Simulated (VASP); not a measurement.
# Zn (P6_3/mmc) in VASP: a series of runs, part 2 of 2

VASP 6.6.1.

**3. Elastic constants, PBEsol**

This run uses another cell than the first one, of 13.87 Å³/atom.

Contents of INCAR:

```
SYSTEM = Zn
  PREC = Accurate
  ENCUT = 600
  EDIFF = 1E-8
  ISMEAR = -1
  SIGMA = 0.1
  LREAL = .False.
  LASPH = .True.
  NELM = 100
  ALGO = Normal
  ISIF = 3
  LWAVE = .False.
  LCHARG = .True.
  GGA = PS
  NBANDS = 19
  IBRION = 6
  NFREE = 2
  POTIM = 0.015
  NSW = 1
  KPAR = 4
```

Contents of KPOINTS:

```
Automatic mesh
0
Gamma
  20 20 10
  0 0 0
```

Contents of POSCAR:

```
Zn
1.0
    2.6287120228      0.0000000000      0.0000000000
   -1.3143560114      2.2765313910      0.0000000000
    0.0000000000      0.0000000000      4.6362475361
Zn
2
Direct
    0.3333333333      0.6666666667      0.2500000000
    0.6666666667      0.3333333333      0.7500000000
```

Potentials or basis: VASP PAW PBE potentials, release 64 (Zn).

The run is started by

```sh
> cat potpaw_PBE.64/Zn/POTCAR > POTCAR
> mpirun -np 4 vasp_std > vasp.out
```

OUTCAR:

```text
SYSTEM = Zn
   PREC = Accurate
   ENCUT = 600
   EDIFF = 1E-8
   ISMEAR = -1
   LREAL = .False.
   LASPH = .True.
   NELM = 100
   ISIF = 3
   GGA = PS
   IBRION = 6
   NFREE = 2
   POTIM = 0.015
   NSW = 1

 ion  position               nearest neighbor table
   1  0.333  0.667  0.250-   2 2.77   2 2.77   2 2.77   2 2.77   2 2.77   2 2.77
   2  0.667  0.333  0.750-   1 2.77   1 2.77   1 2.77   1 2.77   1 2.77   1 2.77

  LATTYP: Found a hexagonal cell.
 ALAT       =     2.6287120228
 C/A-ratio  =     1.7636954889

  Lattice vectors:

 A1 = (   2.6287120228,   0.0000000000,   0.0000000000)
 A2 = (  -1.3143560114,   2.2765313910,   0.0000000000)
 A3 = (   0.0000000000,   0.0000000000,   4.6362475361)

Analysis of symmetry for initial positions (statically):
=====================================================================
 Subroutine PRICEL returns:
 Original cell was already a primitive cell.

 Routine SETGRP: Setting up the symmetry group for a
 hexagonal supercell.

 Subroutine GETGRP returns: Found 24 space group operations
 (whereof 12 operations were pure point group operations)
 out of a pool of 24 trial point group operations.

The static configuration has the point symmetry D_3d.
 The point group associated with its full space group is D_6h.
[... 898 lines left out ...]
  Total        0.2635855      0.2635855      0.2271635      0.0000000     -0.0000000      0.0000000
  in kB       15.2211988     15.2211988     13.1179445      0.0000000     -0.0000000      0.0000000
  external PRESSURE =      14.5201140 kB  Pullay stress =       0.0000000 kB
[... 17 lines left out ...]
  FREE ENERGIE OF THE ION-ELECTRON SYSTEM (eV)
  ---------------------------------------------------
  free  energy   TOTEN  =        -3.1722519627 eV

  energy  without entropy=       -3.1597739822  energy(sigma->0) =       -3.16601297

 INTERNAL STRAIN TENSORS FROM STRAINED CELLS
 ============================================

 INTERNAL STRAIN TENSOR FOR ION    1 for displacements in x,y,z  (eV/Angst):
          X           Y           Z          XY          YZ          ZX
  --------------------------------------------------------------------------------
  x     0.00000    -0.00000     0.00000     0.27866     0.00000    -0.00000
  y     0.27175    -0.28433     0.00000     0.00007    -0.00003    -0.00005
  z    -0.00000    -0.00000     0.00000    -0.00000     0.00428    -0.00000

 INTERNAL STRAIN TENSORS FROM DISPLACED ATOMS
 ============================================

 INTERNAL STRAIN TENSOR FOR ION    1 for displacements in x,y,z  (eV/Angst):
          X           Y           Z          XY          YZ          ZX
  --------------------------------------------------------------------------------
  x     0.00000     0.00000     0.00000     0.26693     0.00000     0.00000
  y     0.26693    -0.26693     0.00000     0.00000     0.00000     0.00000
  z    -0.00000    -0.00000    -0.00000     0.00000     0.00000     0.00000

 INTERNAL STRAIN TENSOR FOR ION    2 for displacements in x,y,z  (eV/Angst):
          X           Y           Z          XY          YZ          ZX
  --------------------------------------------------------------------------------
  x     0.00000     0.00000     0.00000    -0.26693     0.00000     0.00000
  y    -0.26693     0.26693     0.00000     0.00000     0.00000     0.00000
  z     0.00000     0.00000     0.00000     0.00000    -0.00000     0.00000

 Eigenvectors and eigenvalues of the dynamical matrix
 ----------------------------------------------------

   1 f  =    5.330526 THz    33.492681 2PiTHz  177.807198 cm-1    22.045273 meV
             X         Y         Z           dx          dy          dz
     -0.000000  1.517688  1.159062    -0.000000    0.000000    0.707107
      1.314356  0.758844  3.477186     0.000000    0.000000   -0.707107
[... 21 lines left out ...]
   6 f  =    0.000000 THz     0.000000 2PiTHz    0.000000 cm-1     0.000000 meV
             X         Y         Z           dx          dy          dz
     -0.000000  1.517688  1.159062    -0.000000    0.000000    0.707107
      1.314356  0.758844  3.477186     0.000000    0.000000    0.707107

--------------------------------------------------------------------------------------------------------

 ELASTIC MODULI CONTR FROM IONIC RELAXATION (kBar)
 Direction    XX          YY          ZZ          XY          YZ          ZX
 --------------------------------------------------------------------------------
 XX          -4.7945      4.7945     -0.0000     -0.0000      0.0000      0.0000
 YY           4.7945     -4.7945      0.0000      0.0000     -0.0000      0.0000
 ZZ          -0.0000      0.0000     -0.0000      0.0000      0.0000      0.0000
 XY          -0.0000      0.0000      0.0000     -4.7945     -0.0000      0.0000
 YZ           0.0000     -0.0000      0.0000     -0.0000     -0.0000      0.0000
 ZX           0.0000      0.0000      0.0000      0.0000      0.0000      0.0000
 --------------------------------------------------------------------------------

 TOTAL ELASTIC MODULI (kBar)
 Direction    XX          YY          ZZ          XY          YZ          ZX
 --------------------------------------------------------------------------------
 XX        1964.9918    540.6536    685.7689     -0.0000      0.0000      0.0000
 YY         540.6536   1964.9918    685.7689      0.0000     -0.0000      0.0000
 ZZ         685.7689    685.7689   1075.8371      0.0000     -0.0000      0.0000
 XY          -0.0000      0.0000      0.0000    712.1691      0.0000      0.0000
 YZ           0.0000      0.0000     -0.0000      0.0000    447.1325      0.0000
 ZX           0.0000      0.0000      0.0000      0.0000      0.0000    447.1326
 --------------------------------------------------------------------------------
```

OSZICAR:

```text
N       E                     dE             d eps       ncg     rms          rms(c)
DAV:   1     0.117701136349E+03    0.11770E+03   -0.13403E+04 10472   0.225E+03
DAV:   2     0.196762333896E+01   -0.11573E+03   -0.11162E+03 10077   0.315E+02
[... 178 lines left out ...]
DAV:   1    -0.317173147804E+01    0.52049E-03   -0.36565E+00 15669   0.138E+01    0.797E-02
DAV:   2    -0.317230308443E+01   -0.57161E-03   -0.65181E-03 15586   0.829E-01    0.450E-02
DAV:   3    -0.317225945854E+01    0.43626E-04   -0.57589E-05 17965   0.104E-01    0.160E-02
DAV:   4    -0.317225253416E+01    0.69244E-05   -0.10754E-05 17159   0.422E-02    0.341E-03
DAV:   5    -0.317225198837E+01    0.54580E-06   -0.12420E-06 16952   0.108E-02    0.950E-04
DAV:   6    -0.317225196083E+01    0.27531E-07   -0.79432E-08 16524   0.343E-03    0.354E-04
DAV:   7    -0.317225196275E+01   -0.19154E-08   -0.53892E-09  9138   0.803E-04
  17 F= -.31722520E+01 E0= -.31660130E+01  d E =-.124780E-01
```

stdout:

```text
POSCAR found type information on POSCAR Zn
 POSCAR found :  1 types and       2 ions
 scaLAPACK will be used
 -----------------------------------------------------------------------------
|                                                                             |
|                                                                             |
|     You enforced a specific xc type in the INCAR file but a different       |
|     I HOPE YOU KNOW WHAT YOU ARE DOING!                                     |
[... 32 lines left out ...]
 Finite differences progress:
 bond charge predicted
 Finite differences progress:
 bond charge predicted
 Finite differences progress:
 bond charge predicted
 Finite differences progress:
 bond charge predicted
 Finite differences progress:
 bond charge predicted
 Finite differences progress:
 bond charge predicted
 Finite differences progress:
```

Wall time 29 min (4 MPI ranks of AMD EPYC 9755, shared host); peak memory 1.1 GiB.

Results:

| Property | Result |
| --- | --- |
| Voigt bulk modulus | 100 GPa |
| Highest phonon frequency at Γ | 178 cm⁻¹ |

Phonon frequencies in cm⁻¹ (negative: imaginary):
| q point | frequencies |
| --- | --- |
| (0.000, 0.000, 0.000) | 0 0 0 84 84 178 |

Elastic tensor in Voigt notation (GPa, in the Cartesian axes of the cell as first typed):
```
198  56  70   0   0   0
 56 198  70   0   0   0
 70  70 109   0   0   0
  0   0   0  45   0   0
  0   0   0   0  45   0
  0   0   0   0   0  71
```

Clamped-ion elastic tensor (GPa):
```
198  55  70   0   0   0
 55 198  70   0   0   0
 70  70 109   0   0   0
  0   0   0  45   0   0
  0   0   0   0  45   0
  0   0   0   0   0  72
```

Pressure term: the cell is under a pressure of 1.4 GPa, the mean of the first three numbers on OUTCAR's first "in kB" line. That line isn't among those quoted here. VASP's IBRION = 6 tables leave the pressure out of the nine constants of the upper-left block (C11, C12, …, C33). This is a convention, and it matters only for a stressed cell: the moduli and the test of stability need the slopes of stress against strain, which include it. So 1.4 GPa was added to those nine, and the others, such as C44, are unchanged. That makes C11 198 GPa in place of 196, and the Voigt bulk modulus 100 GPa in place of 98. The table in the OUTCAR excerpt is as VASP printed it.

Caveat: the cell is under stress, which shifts elastic constants; the PAW data sets were made with another functional, which shifts forces and pressure a little.

**4. Elastic constants, PBEsol**

This run uses another cell than the first one, of 12.41 Å³/atom.

Contents of INCAR:

```
  PREC = Accurate
  ENCUT = 600
  EDIFF = 1E-8
  ISMEAR = -1
  SIGMA = 0.1
  LREAL = False
  LASPH = True
  NELM = 80
  ALGO = Normal
  ISIF = 3
  LWAVE = False
  LCHARG = False
  GGA = PS
  NBANDS = 19
  IBRION = 6
  NFREE = 2
  POTIM = 0.015
  NSW = 1
```

Contents of KPOINTS:

```
regular mesh
0
Gamma
  20 20 10
```

Contents of POSCAR:

```
Zn
1.0
    2.5557750912      0.0000000000      0.0000000000
   -1.2778875456      2.2133661554      0.0000000000
    0.0000000000      0.0000000000      4.3887902660
Zn
2
Direct
    0.3333333333      0.6666666667      0.2500000000
    0.6666666667      0.3333333333      0.7500000000
```

The run is started by

```sh
> cat potpaw_PBE.64/Zn/POTCAR > POTCAR
> mpirun -np 1 vasp_std > vasp.out
```

It took 54 min on 1 thread of Oxide Virtual Turin-like, shared host; peak memory 0.98 GiB.

The run converged. Its results:

* Voigt bulk modulus: 167 GPa
* Highest phonon frequency at Γ: 236 cm⁻¹

Phonon frequencies in cm⁻¹ (negative: imaginary):
```tsv
q point	frequencies
(0.000, 0.000, 0.000)	0 0 0 108 108 236
```

Elastic tensor in Voigt notation (GPa, in the Cartesian axes of the cell as first typed):
```
318  93 113   0   0   0
 93 318 113   0   0   0
113 113 224   0   0   0
  0   0   0  71   0   0
  0   0   0   0  71   0
  0   0   0   0   0 112
```

Clamped-ion elastic tensor (GPa):
```
318  93 113   0   0   0
 93 318 113   0   0   0
113 113 224   0   0   0
  0   0   0  71   0   0
  0   0   0   0  71   0
  0   0   0   0   0 113
```

Pressure term: here the cell is under a pressure of 15.6 GPa, so 15.6 GPa was added to the nine constants of the upper-left block (C11, C12, …, C33). That makes C11 318 GPa in place of 302, and the Voigt bulk modulus 167 GPa in place of 151.

Caveat: the cell is under stress, which shifts elastic constants; the PAW data sets were made with another functional, which shifts forces and pressure a little.
